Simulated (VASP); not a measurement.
Wanted: the native input for a VASP 6.6.1 run.

| Item | Value |
| --- | --- |
| Task | single point |
| Functional | PBE |
| Potentials or basis | VASP PAW PBE potentials, release 64 (Fe, Cu, N) |
| Cutoff | 520 eV |
| k mesh | 16 × 16 × 16 |
| Occupations | gaussian, width 0.1 eV |
| Spin | no spin polarisation |
| Dipole correction | no |
| Further INCAR settings | ALGO = Normal; EDIFF = 1e-06; NBANDS = 26 |

The structure of Fe2CuN2 lies in POSCAR:

```
Fe2CuN2
1.0
   -1.7135720761      1.7135720761      5.2709930462
    1.7135720761     -1.7135720761      5.2709930462
    1.7135720761      1.7135720761     -5.2709930462
Fe Cu N
2 1 2
Direct
    0.7500000000      0.2500000000      0.5000000000
    0.2500000000      0.7500000000      0.5000000000
    0.0000000000      0.0000000000      0.0000000000
    0.8259705959      0.8259705959      0.0000000000
    0.1740294041      0.1740294041      0.0000000000
```

The input as run:

INCAR

```
SYSTEM = Fe2CuN2
  PREC = Accurate
  ENCUT = 520
  EDIFF = 1E-6
  ISMEAR = 0
  SIGMA = 0.1
  LREAL = .False.
  LASPH = .True.
  NELM = 100
  ALGO = Normal
  ISIF = 2
  LWAVE = .False.
  LCHARG = .True.
  GGA = PE
  LELF = .True.
  LVHAR = .True.
  NBANDS = 26
```

KPOINTS

```
regular mesh
0
Gamma
  16 16 16
  0 0 0
```

Potentials or basis: VASP PAW PBE potentials, release 64 (Fe, Cu, N).

Run with:

```bash
$ cat potpaw_PBE.64/Fe/POTCAR potpaw_PBE.64/Cu/POTCAR potpaw_PBE.64/N/POTCAR > POTCAR
$ mpirun -np 1 vasp_std > vasp.out
```

It gave:

The pressure is 1.2 GPa, the largest force is 0.091 eV/Å and the band gap on the k mesh is zero (an odd number of electrons rules out a gap without spin polarisation).

Caveat: the run has no spin polarisation.

It took 17 min on 1 thread of AMD EPYC 9R45 96-Core Processor (Zen 5) (shared host), peak memory 0.72 GiB.
